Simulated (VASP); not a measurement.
# BN (F-43m) in VASP: a series of runs

BN is run at these levels: PBE; tasks: single point.

All numbers are computed with VASP 6.6.1; they aren't measurements. Logs are shortened: lines on timing, memory, paths and dates and some standing lists are left out, and cuts for length are marked.

## (1) The cell of the first run

The structure is cubic, space group F-43m (No. 216). Conventional cell: a = 3.615 Å, b = 3.615 Å, c = 3.615 Å, α = 90.00°, β = 90.00°, γ = 90.00°. B (site symmetry -43m) has 4 N at 1.57 Å within 2.1 Å. N (site symmetry -43m) has 4 B at 1.57 Å within 2.1 Å.

## (2) Single point, PBE

INCAR

```
SYSTEM = BN
  ALGO = Normal
  EDIFF = 1E-7
  ENCUT = 520
  GGA = PE
  ISIF = 2
  ISMEAR = 0
  LASPH = .True.
  LCHARG = .False.
  LREAL = .False.
  LWAVE = .False.
  NBANDS = 11
  NELM = 80
  PREC = Accurate
  SIGMA = 0.1
```

KPOINTS

```
k-points
0
Gamma
  8 8 8
  0 0 0
```

POSCAR

```
BN
1.0
    0.0000000000      1.8075000000      1.8075000000
    1.8075000000      0.0000000000      1.8075000000
    1.8075000000      1.8075000000      0.0000000000
B N
1 1
Direct
    0.0000000000      0.0000000000      0.0000000000
    0.7500000000      0.7500000000      0.7500000000
```

Potentials or basis: VASP PAW PBE potentials, release 64 (B, N).

The run is started by

```
> cat potpaw_PBE.64/B/POTCAR potpaw_PBE.64/N/POTCAR > POTCAR
> mpirun -np 1 vasp_std > vasp.out
```

OUTCAR:

```text
SYSTEM = BN
   EDIFF = 1E-7
   ENCUT = 520
   GGA = PE
   ISIF = 2
   ISMEAR = 0
   LASPH = .True.
   LREAL = .False.
   NELM = 80
   PREC = Accurate

 ion  position               nearest neighbor table
   1  0.000  0.000  0.000-   2 1.57   2 1.57   2 1.57   2 1.57
   2  0.750  0.750  0.750-   1 1.57   1 1.57   1 1.57   1 1.57

  LATTYP: Found a face centered cubic cell.
 ALAT       =     3.6150000000

  Lattice vectors:

 A1 = (   0.0000000000,   1.8075000000,   1.8075000000)
 A2 = (   1.8075000000,   0.0000000000,   1.8075000000)
 A3 = (   1.8075000000,   1.8075000000,   0.0000000000)

Analysis of symmetry for initial positions (statically):
=====================================================================
 Subroutine PRICEL returns:
 Original cell was already a primitive cell.

 Routine SETGRP: Setting up the symmetry group for a
 face centered cubic supercell.

 Subroutine GETGRP returns: Found 24 space group operations
 (whereof 24 operations were pure point group operations)
 out of a pool of 48 trial point group operations.

The static configuration has the point symmetry T_d .

Analysis of symmetry for dynamics (positions and initial velocities):
=====================================================================
 Subroutine PRICEL returns:
 Original cell was already a primitive cell.

 Routine SETGRP: Setting up the symmetry group for a
 face centered cubic supercell.

 Subroutine GETGRP returns: Found 24 space group operations
 (whereof 24 operations were pure point group operations)
 out of a pool of 48 trial point group operations.

The dynamic configuration has the point symmetry T_d .

 Subroutine INISYM returns: Found 24 space group operations
 (whereof 24 operations are pure point group operations),
 and found     1 'primitive' translations

----------------------------------------------------------------------------------------

                                     Primitive cell

  volume of cell :      11.8104

  direct lattice vectors                    reciprocal lattice vectors
     0.000000000  1.807500000  1.807500000    -0.276625173  0.276625173  0.276625173
     1.807500000  0.000000000  1.807500000     0.276625173 -0.276625173  0.276625173
     1.807500000  1.807500000  0.000000000     0.276625173  0.276625173 -0.276625173

  length of vectors
     2.556191014  2.556191014  2.556191014     0.479128854  0.479128854  0.479128854

  position of ions in fractional coordinates (direct lattice)
     0.000000000  0.000000000  0.000000000
     0.750000000  0.750000000  0.750000000

  ion indices of the primitive-cell ions
   primitive index   ion index
                 1           1
                 2           2

----------------------------------------------------------------------------------------

 KPOINTS: k-points

Automatic generation of k-mesh.
 Grid dimensions read from file:
 generate k-points for:    8    8    8

 Generating k-lattice:

  Cartesian coordinates                     Fractional coordinates (reciprocal lattice)
    -0.034578147  0.034578147  0.034578147     0.125000000  0.000000000  0.000000000
     0.034578147 -0.034578147  0.034578147     0.000000000  0.125000000  0.000000000
     0.034578147  0.034578147 -0.034578147     0.000000000  0.000000000  0.125000000

  Length of vectors
     0.059891107  0.059891107  0.059891107

  Shift w.r.t. Gamma in fractional coordinates (k-lattice)
     0.000000000  0.000000000  0.000000000

 Subroutine IBZKPT returns following result:
 ===========================================

 Found     29 irreducible k-points:

 Following reciprocal coordinates:
            Coordinates               Weight
  0.000000  0.000000  0.000000      1.000000
  0.125000  0.000000  0.000000      8.000000
  0.250000  0.000000  0.000000      8.000000
  0.375000  0.000000  0.000000      8.000000
  0.500000  0.000000  0.000000      4.000000
  0.125000  0.125000  0.000000      6.000000
[... 16 lines left out ...]
  0.500000  0.250000  0.125000     48.000000
 -0.375000  0.250000  0.125000     24.000000
 [... further k-points ...]
   k-points           NKPTS =     29   k-points in BZ     NKDIM =     29   number of bands    NBANDS=     11
   number of dos      NEDOS =    301   number of ions     NIONS =      2
   total plane-waves  NPLWV =   8000
   dimension x,y,z NGX =    20 NGY =   20 NGZ =   20
   dimension x,y,z NGXF=    40 NGYF=   40 NGZF=   40
   ions per type =               1   1
   NGX,Y,Z   is equivalent  to a cutoff of  13.01, 13.01, 13.01 a.u.
   NGXF,Y,Z  is equivalent  to a cutoff of  26.01, 26.01, 26.01 a.u.
 SYSTEM =  BN
   PREC   = accura    normal or accurate (medium, high low for compatibility)
   ISTART =      0    job   : 0-new  1-cont  2-samecut
   ICHARG =      2    charge: 1-file 2-atom 10-const
   ISPIN  =      1    spin polarized calculation?
   LNONCOLLINEAR =      F non collinear calculations
   LSORBIT =      F    spin-orbit coupling
   LASPH  =      T    aspherical Exc in radial PAW
   ENCUT  =  520.0 eV  38.22 Ry    6.18 a.u.   4.75  4.75  4.75*2*pi/ulx,y,z
   NELM   =     80;   NELMIN=  2; NELMDL= -5     # of ELM steps
   EDIFF  = 0.1E-06   stopping-criterion for ELM
   LREAL  =      F    real-space projection
   EDIFFG = 0.1E-05   stopping-criterion for IOM
   NSW    =      0    number of steps for IOM
   IBRION =     -1    ionic relax: 0-MD 1-quasi-New 2-CG
   NFREE  =      0    steps in history (QN), initial steepest desc. (CG)
   ISIF   =      2    stress and relaxation
   ISYM   =      2    0-nonsym 1-usesym 2-fastsym
   POTIM  = 0.5000    time-step for ionic-motion
   TEBEG  =    0.0;   TEEND  =   0.0 temperature during run
   PSTRESS=    0.0 pullay stress
   NELECT =       8.0000    total number of electrons
   NUPDOWN=      -1.0000    fix difference up-down
   EMIN   =  10.00;   EMAX   =-10.00  energy-range for DOS
   EFERMI =   0.00;   METHOD = LEGACY
   ISMEAR =     0;   SIGMA  =   0.10  broadening in eV -4-tet -1-fermi 0-gaus
   EFERMI_NEDOS =   21; number of points for ismear=-14 and -15
   IALGO  =     38    algorithm
   IMIX   =      4    mixing-type and parameters
     AMIX     =   0.40;   BMIX     =  1.00
     AMIX_MAG =   1.60;   BMIX_MAG =  1.00
  volume/ion in A,a.u.               =       5.91        39.85
  Fermi-wavevector in a.u.,A,eV,Ry     =   1.437749  2.716952 28.124920  2.067123
  Thomas-Fermi vector in A             =   2.556793
   LORBIT       =      0    0 simple, 1 ext, 2 COOP (PROOUT), +10 PAW based schemes
   GGA     = PE    functional components
   LHFCALC =     F    Hartree Fock is set to
   AEXX    =    0.0000 exact exchange contribution
   IVDW    =     0    specifies the selected vdW correction
   LEPSILON=     F    determine dielectric tensor
   LRPA    =     F    only Hartree local field effects (RPA)
 non-spin polarized calculation
 Gauss-broadening in eV      SIGMA  =   0.10
  energy-cutoff  :      520.00
  volume of cell :       11.81
 maximum number of plane-waves:       332
   NGX =  9   NGY =  9   NGZ =  9

 number of electron       7.9999999 magnetization

 Free energy of the ion-electron system (eV)
  ---------------------------------------------------
  ext. energy  EPLUGINS =         0.00000000
  ---------------------------------------------------
  free energy    TOTEN  =       -17.44954671 eV

  energy without entropy =      -17.44954671  energy(sigma->0) =      -17.44954671

 E-fermi :   7.9951     XC(G=0): -12.8220

 val. band max:        7.4031651000   @ k =   0.0000   0.0000   0.0000
 cond. band min:      11.8623582503   @ k =   0.5000   0.5000   0.0000
 fundamental gap:      4.4591931503
 Fermi energy:         7.9950656250

 k-point     1 :       0.0000    0.0000    0.0000
  band No.  band energies     occupation
      1     -12.8276      2.00000
      2       7.4032      2.00000
      3       7.4032      2.00000
      4       7.4032      2.00000
      5      16.2229      0.00000
      6      16.2229      0.00000
      7      16.2229      0.00000
      8      17.7525      0.00000
      9      32.1553      0.00000
     10      35.1714      0.00000
     11      35.1714      0.00000

 k-point     2 :       0.1250    0.0000    0.0000
  band No.  band energies     occupation
      1     -12.4486      2.00000
      2       5.5273      2.00000
      3       7.0229      2.00000
      4       7.0229      2.00000
      5      16.5922      0.00000
      6      16.7937      0.00000
      7      16.7937      0.00000
      8      18.9348      0.00000
      9      31.7038      0.00000
     10      32.0539      0.00000
     11      32.0539      0.00000

 k-point     3 :       0.2500    0.0000    0.0000
  band No.  band energies     occupation
      1     -11.3486      2.00000
      2       1.9252      2.00000
      3       6.2752      2.00000
      4       6.2752      2.00000
      5      17.0497      0.00000
      6      17.7425      0.00000
      7      17.7425      0.00000
      8      20.9741      0.00000
      9      30.8526      0.00000
     10      31.0028      0.00000
     11      31.0028      0.00000

 k-point     4 :       0.3750    0.0000    0.0000
  band No.  band energies     occupation
      1      -9.7244      2.00000
      2      -1.5256      2.00000
      3       5.6795      2.00000
      4       5.6795      2.00000
      5      17.4130      0.00000
      6      18.1053      0.00000
      7      18.1053      0.00000
      8      22.2612      0.00000
      9      30.6537      0.00000
     10      32.5324      0.00000
     11      32.5324      0.00000
[... 239 lines left out ...]
 k-point    22 :       0.3750    0.2500    0.1250
  band No.  band energies     occupation
      1     -10.4115      2.00000
      2       1.7009      2.00000
      3       3.4644      2.00000
      4       5.3813      2.00000
      5      15.9723      0.00000
      6      19.2658      0.00000
      7      20.0100      0.00000
      8      20.7272      0.00000
      9      26.8873      0.00000
     10      33.0960      0.00000
     11      34.7430      0.00000

 k-point    23 :       0.5000    0.2500    0.1250
  band No.  band energies     occupation
      1      -8.8946      2.00000
      2      -0.8196      2.00000
      3       2.6506      2.00000
      4       4.4550      2.00000
      5      16.7928      0.00000
      6      18.7728      0.00000
      7      21.1393      0.00000
      8      22.0447      0.00000
      9      27.4996      0.00000
     10      32.6229      0.00000
     11      34.9035      0.00000

 k-point    24 :      -0.3750    0.2500    0.1250
  band No.  band energies     occupation
      1      -7.9079      2.00000
      2      -2.2921      2.00000
      3       2.5779      2.00000
      4       3.9530      2.00000
      5      16.9933      0.00000
      6      18.5811      0.00000
      7      21.7760      0.00000
      8      23.1770      0.00000
      9      26.8647      0.00000
     10      33.2453      0.00000
     11      34.8899      0.00000

 [... further k-points ...]
[... 5 lines left out ...]
  --------------------------------------------------------------------------------------
  -------------------------------------------------------------------------------------
  Total        0.2428022      0.2428022      0.2428022      0.0000000      0.0000000      0.0000000
  in kB       32.9380784     32.9380784     32.9380784      0.0000000      0.0000000      0.0000000
  external PRESSURE =      32.9380784 kB  Pullay stress =       0.0000000 kB

 VOLUME and BASIS-vectors are now :
 -----------------------------------------------------------------------------
  energy-cutoff  :      520.00
  volume of cell :       11.81
      direct lattice vectors                 reciprocal lattice vectors
     0.000000000  1.807500000  1.807500000    -0.276625173  0.276625173  0.276625173
     1.807500000  0.000000000  1.807500000     0.276625173 -0.276625173  0.276625173
     1.807500000  1.807500000  0.000000000     0.276625173  0.276625173 -0.276625173

 POSITION                                       TOTAL-FORCE (eV/Angst)
 -----------------------------------------------------------------------------------
      0.00000      0.00000      0.00000        -0.000000     -0.000000      0.000000
      2.71125      2.71125      2.71125         0.000000      0.000000     -0.000000
 -----------------------------------------------------------------------------------
    total drift:                               -0.000000     -0.000000     -0.000000

  FREE ENERGIE OF THE ION-ELECTRON SYSTEM (eV)
  ---------------------------------------------------
  free  energy   TOTEN  =       -17.4495467103 eV

  energy  without entropy=      -17.4495467103  energy(sigma->0) =      -17.44954671
```

Wall time 5.4 s (1 thread of Intel Xeon Platinum 8559C (Emerald Rapids), shared host); peak memory 0.11 GiB.

What came out:

```yaml
Free_energy: -17.4495 eV
Pressure: 3.3 GPa
Band_gap_on_the_k_mesh: 4.46 eV, indirect (least direct gap 8.82 eV)
```

## (3) Single point, PBE

INCAR

```
PREC = Accurate
ENCUT = 520
EDIFF = 1E-7
ISMEAR = 0
SIGMA = 0.01
LREAL = Auto
LASPH = T
NELM = 100
ALGO = Normal
ISIF = 2
LWAVE = F
LCHARG = F
GGA = PE
NBANDS = 46
```

KPOINTS

```
regular mesh
0
Gamma
  3 3 3
```

POSCAR

```
BN
1.0
    0.0000000000      3.6246532645     -3.6246532645
    3.6246532645      3.6246532645      0.0000000000
    3.6246532645      0.0000000000     -3.6246532645
B N
8 8
Direct
    0.0000000000      0.0000000000      0.5000000000
    0.0000000000      0.5000000000      0.5000000000
    0.5000000000      0.0000000000      0.5000000000
    0.5000000000      0.5000000000      0.5000000000
    0.0000000000      0.0000000000      1.0000000000
    0.0000000000      0.5000000000      1.0000000000
    0.5000000000      0.0000000000      1.0000000000
    0.5000000000      0.5000000000      1.0000000000
    0.1250000000      0.1250000000      0.1250000000
    0.1250000000      0.6250000000      0.1250000000
    0.6250000000      0.1250000000      0.1250000000
    0.6250000000      0.6250000000      0.1250000000
    0.1250000000      0.1250000000      0.6250000000
    0.1250000000      0.6250000000      0.6250000000
    0.6250000000      0.1250000000      0.6250000000
    0.6250000000      0.6250000000      0.6250000000
```

Potentials or basis: VASP PAW PBE potentials, release 64 (B, N).

The run is started by

```
> cat potpaw_PBE.64/B/POTCAR potpaw_PBE.64/N/POTCAR > POTCAR
> mpirun -np 1 vasp_std > vasp.out
```

Run time: 52 s. Hardware: 1 thread of Intel Xeon Platinum 8559C (Emerald Rapids), shared host; peak memory 0.23 GiB.

It converged, with:

```yaml
Free_energy: -139.5809 eV
Pressure: 0.3 GPa
Band_gap_on_the_k_mesh: 4.45 eV
```

Levels at points of the mesh, in eV from the valence-band top:
| k point | band 28 | band 29 | band 30 | band 31 | band 32 | band 33 | band 34 | band 35 | band 36 | band 37 |
| --- | --- | --- | --- | --- | --- | --- | --- | --- | --- | --- |
| (0.00, 0.00, 0.00) | -1.93 | -1.93 | 0.00 | 0.00 | 0.00 | 4.45 | 4.45 | 4.45 | 8.78 | 8.78 |

Caveat: the k points lie up to 0.50 Å⁻¹ apart. As with any semilocal functional, this PBE gap is likely too small.
